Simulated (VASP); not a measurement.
# Si4S (P4mm) in VASP: single point with PBE

Aim: the single point of Si4S with PBE.

All numbers are computed with VASP 6.6.1; they aren't measurements. Logs are shortened: lines on timing, memory, paths and dates and some standing lists are left out, and cuts for length are marked.

## 1. The cell of the first run

Symmetry: P4mm, No. 99, tetragonal system. The conventional cell has a = 5.591 Å, b = 5.591 Å, c = 4.714 Å, α = 90.00°, β = 90.00°, γ = 90.00°. Si (site symmetry m) has 3 Si at 2.29 to 2.35 Å and 2 S at 2.68 to 3.05 Å within 3.1 Å. S (site symmetry 4mm) has 8 Si at 2.68 to 3.05 Å within 3.5 Å.

The cell was generated, and may not be a known phase.

## 2. Single point, PBE

INCAR reads:

```
ALGO = Normal
EDIFF = 1E-6
ENCUT = 500
GGA = PE
GGA_COMPAT = F
ISIF = 2
ISMEAR = 0
LASPH = T
LCHARG = T
LELF = T
LREAL = F
LVHAR = T
LWAVE = F
NBANDS = 19
NELM = 120
PREC = Accurate
SIGMA = 0.2
```

KPOINTS reads:

```
k-points
0
Gamma
  4 4 4
```

POSCAR reads:

```
Si4S
1.0
    5.5906189465      0.0000000000      0.0000000000
    0.0000000000      5.5906189465      0.0000000000
    0.0000000000      0.0000000000      4.7135364784
Si S
4 1
Direct
    0.7097416105      0.0000000000      0.6571105694
    0.2902583895      0.0000000000      0.6571105694
    0.0000000000      0.7097416105      0.6571105694
    0.0000000000      0.2902583895      0.6571105694
    0.0000000000      0.0000000000      1.1085402923
```

Potentials or basis: VASP PAW PBE potentials, release 64 (Si, S).

On the command line:

```
$ cat potpaw_PBE.64/Si/POTCAR potpaw_PBE.64/S/POTCAR > POTCAR
$ mpirun -np 1 vasp_std > vasp.out
```

OUTCAR:

```text
EDIFF = 1E-6
   ENCUT = 500
   GGA = PE
   ISIF = 2
   ISMEAR = 0
   LASPH = T
   LREAL = F
   NELM = 120
   PREC = Accurate

 ion  position               nearest neighbor table
   1  0.710  0.000  0.657-   3 2.29   4 2.29   2 2.35   5 2.68
   2  0.290  0.000  0.657-   3 2.29   4 2.29   1 2.35   5 2.68
   3  0.000  0.710  0.657-   1 2.29   2 2.29   4 2.35   5 2.68
   4  0.000  0.290  0.657-   1 2.29   2 2.29   3 2.35   5 2.68
   5  0.000  0.000  0.109-   1 2.68   2 2.68   3 2.68   4 2.68

  LATTYP: Found a simple tetragonal cell.
 ALAT       =     5.5906189465
 C/A-ratio  =     0.8431153193

  Lattice vectors:

 A1 = (   5.5906189465,   0.0000000000,   0.0000000000)
 A2 = (   0.0000000000,   5.5906189465,   0.0000000000)
 A3 = (   0.0000000000,   0.0000000000,   4.7135364784)

Analysis of symmetry for initial positions (statically):
=====================================================================
 Subroutine PRICEL returns:
 Original cell was already a primitive cell.

 Routine SETGRP: Setting up the symmetry group for a
 simple tetragonal supercell.

 Subroutine GETGRP returns: Found  8 space group operations
 (whereof  8 operations were pure point group operations)
 out of a pool of 16 trial point group operations.

The static configuration has the point symmetry C_4v.

Analysis of symmetry for dynamics (positions and initial velocities):
=====================================================================
 Subroutine PRICEL returns:
 Original cell was already a primitive cell.

 Routine SETGRP: Setting up the symmetry group for a
 simple tetragonal supercell.

 Subroutine GETGRP returns: Found  8 space group operations
 (whereof  8 operations were pure point group operations)
 out of a pool of 16 trial point group operations.

The dynamic configuration has the point symmetry C_4v.

 Subroutine INISYM returns: Found  8 space group operations
 (whereof  8 operations are pure point group operations),
 and found     1 'primitive' translations

----------------------------------------------------------------------------------------

                                     Primitive cell

  volume of cell :     147.3217

  direct lattice vectors                    reciprocal lattice vectors
     5.590618947  0.000000000  0.000000000     0.178871071  0.000000000  0.000000000
     0.000000000  5.590618947  0.000000000     0.000000000  0.178871071  0.000000000
     0.000000000  0.000000000  4.713536478     0.000000000  0.000000000  0.212154930

  length of vectors
     5.590618947  5.590618947  4.713536478     0.178871071  0.178871071  0.212154930

  position of ions in fractional coordinates (direct lattice)
     0.709741610  0.000000000  0.657110569
     0.290258390  0.000000000  0.657110569
     0.000000000  0.709741610  0.657110569
     0.000000000  0.290258390  0.657110569
     0.000000000  0.000000000  0.108540292

  ion indices of the primitive-cell ions
   primitive index   ion index
                 1           1
                 2           2
                 3           3
                 4           4
                 5           5

----------------------------------------------------------------------------------------

 KPOINTS: k-points

Automatic generation of k-mesh.
 Grid dimensions read from file:
 generate k-points for:    4    4    4

 Generating k-lattice:

  Cartesian coordinates                     Fractional coordinates (reciprocal lattice)
     0.044717768  0.000000000  0.000000000     0.250000000  0.000000000  0.000000000
     0.000000000  0.044717768  0.000000000     0.000000000  0.250000000  0.000000000
     0.000000000  0.000000000  0.053038732     0.000000000  0.000000000  0.250000000

  Length of vectors
     0.044717768  0.044717768  0.053038732

  Shift w.r.t. Gamma in fractional coordinates (k-lattice)
     0.000000000  0.000000000  0.000000000

 Subroutine IBZKPT returns following result:
 ===========================================

 Found     18 irreducible k-points:

 Following reciprocal coordinates:
            Coordinates               Weight
  0.000000  0.000000  0.000000      1.000000
  0.250000  0.000000  0.000000      4.000000
  0.500000  0.000000  0.000000      2.000000
  0.250000  0.250000  0.000000      4.000000
  0.500000  0.250000  0.000000      4.000000
  0.500000  0.500000  0.000000      1.000000
[... 10 lines left out ...]
  0.500000  0.250000  0.500000      4.000000
  0.500000  0.500000  0.500000      1.000000
   k-points           NKPTS =     18   k-points in BZ     NKDIM =     18   number of bands    NBANDS=     19
   number of dos      NEDOS =    301   number of ions     NIONS =      5
   total plane-waves  NPLWV =  63504
   dimension x,y,z NGX =    42 NGY =   42 NGZ =   36
   dimension x,y,z NGXF=    84 NGYF=   84 NGZF=   72
   ions per type =               4   1
   NGX,Y,Z   is equivalent  to a cutoff of  12.49, 12.49, 12.70 a.u.
   NGXF,Y,Z  is equivalent  to a cutoff of  24.98, 24.98, 25.39 a.u.
 SYSTEM =  unknown system
   PREC   = accura    normal or accurate (medium, high low for compatibility)
   ISTART =      0    job   : 0-new  1-cont  2-samecut
   ICHARG =      2    charge: 1-file 2-atom 10-const
   ISPIN  =      1    spin polarized calculation?
   LNONCOLLINEAR =      F non collinear calculations
   LSORBIT =      F    spin-orbit coupling
   LASPH  =      T    aspherical Exc in radial PAW
   ENCUT  =  500.0 eV  36.75 Ry    6.06 a.u.  10.19 10.19  8.59*2*pi/ulx,y,z
   NELM   =    120;   NELMIN=  2; NELMDL= -5     # of ELM steps
   EDIFF  = 0.1E-05   stopping-criterion for ELM
   LREAL  =      F    real-space projection
   EDIFFG = 0.1E-04   stopping-criterion for IOM
   NSW    =      0    number of steps for IOM
   IBRION =     -1    ionic relax: 0-MD 1-quasi-New 2-CG
   NFREE  =      0    steps in history (QN), initial steepest desc. (CG)
   ISIF   =      2    stress and relaxation
   ISYM   =      2    0-nonsym 1-usesym 2-fastsym
   POTIM  = 0.5000    time-step for ionic-motion
   TEBEG  =    0.0;   TEEND  =   0.0 temperature during run
   PSTRESS=    0.0 pullay stress
   NELECT =      22.0000    total number of electrons
   NUPDOWN=      -1.0000    fix difference up-down
   EMIN   =  10.00;   EMAX   =-10.00  energy-range for DOS
   EFERMI =   0.00;   METHOD = LEGACY
   ISMEAR =     0;   SIGMA  =   0.20  broadening in eV -4-tet -1-fermi 0-gaus
   EFERMI_NEDOS =   21; number of points for ismear=-14 and -15
   IALGO  =     38    algorithm
   IMIX   =      4    mixing-type and parameters
     AMIX     =   0.40;   BMIX     =  1.00
     AMIX_MAG =   1.60;   BMIX_MAG =  1.00
  volume/ion in A,a.u.               =      29.46       198.84
  Fermi-wavevector in a.u.,A,eV,Ry     =   0.868547  1.641317 10.263888  0.754375
  Thomas-Fermi vector in A             =   1.987241
   LORBIT       =      0    0 simple, 1 ext, 2 COOP (PROOUT), +10 PAW based schemes
   GGA     = PE    functional components
   LHFCALC =     F    Hartree Fock is set to
   AEXX    =    0.0000 exact exchange contribution
   IVDW    =     0    specifies the selected vdW correction
   LEPSILON=     F    determine dielectric tensor
   LRPA    =     F    only Hartree local field effects (RPA)
 non-spin polarized calculation
 Gauss-broadening in eV      SIGMA  =   0.20
  energy-cutoff  :      500.00
  volume of cell :      147.32
 maximum number of plane-waves:      3781
 NGX is ok and might be reduce to    42

 number of electron      22.0000002 magnetization

 Free energy of the ion-electron system (eV)
  ---------------------------------------------------
  ext. energy  EPLUGINS =         0.00000000
  ---------------------------------------------------
  free energy    TOTEN  =       -22.15928104 eV

  energy without entropy =      -22.09203562  energy(sigma->0) =      -22.12565833

 E-fermi :   3.0345     XC(G=0):  -7.4405

 val. band max:        3.0292799351   @ k =   0.2500   0.0000   0.2500
 cond. band min:       3.0358049032   @ k =   0.5000   0.2500   0.2500
 fundamental gap:      0.0065249681
 Fermi energy:         3.0344644655

 k-point     1 :       0.0000    0.0000    0.0000
  band No.  band energies     occupation
      1     -11.1015      2.00000
      2      -7.0226      2.00000
      3      -4.5254      2.00000
      4      -4.3736      2.00000
      5      -4.3736      2.00000
      6      -2.7693      2.00000
[... 11 lines left out ...]
     18       7.6764      0.00000
     19       7.9447      0.00000

 k-point     2 :       0.2500    0.0000    0.0000
  band No.  band energies     occupation
      1     -11.0571      2.00000
      2      -6.9361      2.00000
      3      -5.7486      2.00000
      4      -4.3130      2.00000
      5      -3.5046      2.00000
      6      -2.5239      2.00000
[... 11 lines left out ...]
     18       6.8158      0.00000
     19       8.3622      0.00000

 k-point     3 :       0.5000    0.0000    0.0000
  band No.  band energies     occupation
      1     -11.0105      2.00000
      2      -6.6378      2.00000
      3      -6.5262      2.00000
      4      -4.2476      2.00000
      5      -3.3384      2.00000
      6      -2.3780      2.00000
[... 11 lines left out ...]
     18       7.4414      0.00000
     19       7.6212      0.00000

 k-point     4 :       0.2500    0.2500    0.0000
  band No.  band energies     occupation
      1     -11.0133      2.00000
      2      -6.8552      2.00000
      3      -5.9466      2.00000
      4      -5.1434      2.00000
      5      -2.4849      2.00000
      6      -2.1837      2.00000
[... 275 lines left out ...]
     18       6.7736      0.00000
     19       6.9563      0.00000

 k-point    17 :       0.5000    0.2500    0.5000
  band No.  band energies     occupation
      1     -10.3845      2.00000
      2      -8.1184      2.00000
      3      -6.2643      2.00000
      4      -5.4418      2.00000
      5      -1.6365      2.00000
      6      -1.3929      2.00000
[... 11 lines left out ...]
     18       6.9312      0.00000
     19       7.1871      0.00000

 k-point    18 :       0.5000    0.5000    0.5000
  band No.  band energies     occupation
      1     -10.3621      2.00000
      2      -7.8653      2.00000
      3      -6.2310      2.00000
      4      -6.2310      2.00000
      5      -1.3717      2.00000
      6      -1.3717      2.00000
[... 11 lines left out ...]
     18       6.8574      0.00000
     19       7.8098      0.00000

------------------------ aborting loop because EDIFF is reached ----------------------------------------

  FORCE on cell =-STRESS in cart. coord.  units (eV):
  Direction    XX          YY          ZZ          XY          YZ          ZX
  --------------------------------------------------------------------------------------
  -------------------------------------------------------------------------------------
  Total        0.6159860      0.6159860      0.3697693      0.0000000      0.0000000      0.0000000
  in kB        6.6990737      6.6990737      4.0213772      0.0000000      0.0000000      0.0000000
  external PRESSURE =       5.8065082 kB  Pullay stress =       0.0000000 kB

 VOLUME and BASIS-vectors are now :
 -----------------------------------------------------------------------------
  energy-cutoff  :      500.00
  volume of cell :      147.32
      direct lattice vectors                 reciprocal lattice vectors
     5.590618947  0.000000000  0.000000000     0.178871071  0.000000000  0.000000000
     0.000000000  5.590618947  0.000000000     0.000000000  0.178871071  0.000000000
     0.000000000  0.000000000  4.713536478     0.000000000  0.000000000  0.212154930

 POSITION                                       TOTAL-FORCE (eV/Angst)
 -----------------------------------------------------------------------------------
      3.96789      0.00000      3.09731        -0.040812      0.000000      0.017419
      1.62272      0.00000      3.09731         0.040812      0.000000      0.017419
      0.00000      3.96789      3.09731        -0.000000     -0.040812      0.017419
      0.00000      1.62272      3.09731        -0.000000      0.040812      0.017419
      0.00000      0.00000      0.51161         0.000000      0.000000     -0.069677
 -----------------------------------------------------------------------------------
    total drift:                                0.000000      0.000000      0.000287

  FREE ENERGIE OF THE ION-ELECTRON SYSTEM (eV)
  ---------------------------------------------------
  free  energy   TOTEN  =       -22.1592810412 eV

  energy  without entropy=      -22.0920356192  energy(sigma->0) =      -22.12565833
```

Run time: 30 s. Hardware: 1 thread of Intel Xeon 8481C, shared host; peak memory 0.24 GiB.

What came out:

```
Free energy            : -22.1593 eV
Pressure               : 0.6 GPa
Largest force          : 0.070 eV/Å
Band gap on the k mesh : zero (bands 11 and 12 overlap by 1.53 eV)
```

Forces in eV/Å, atoms in the order of the input:
```
Si  -0.041  0.000  0.017
Si   0.041  0.000  0.017
Si   0.000 -0.041  0.017
Si   0.000  0.041  0.017
S    0.000  0.000 -0.070
```
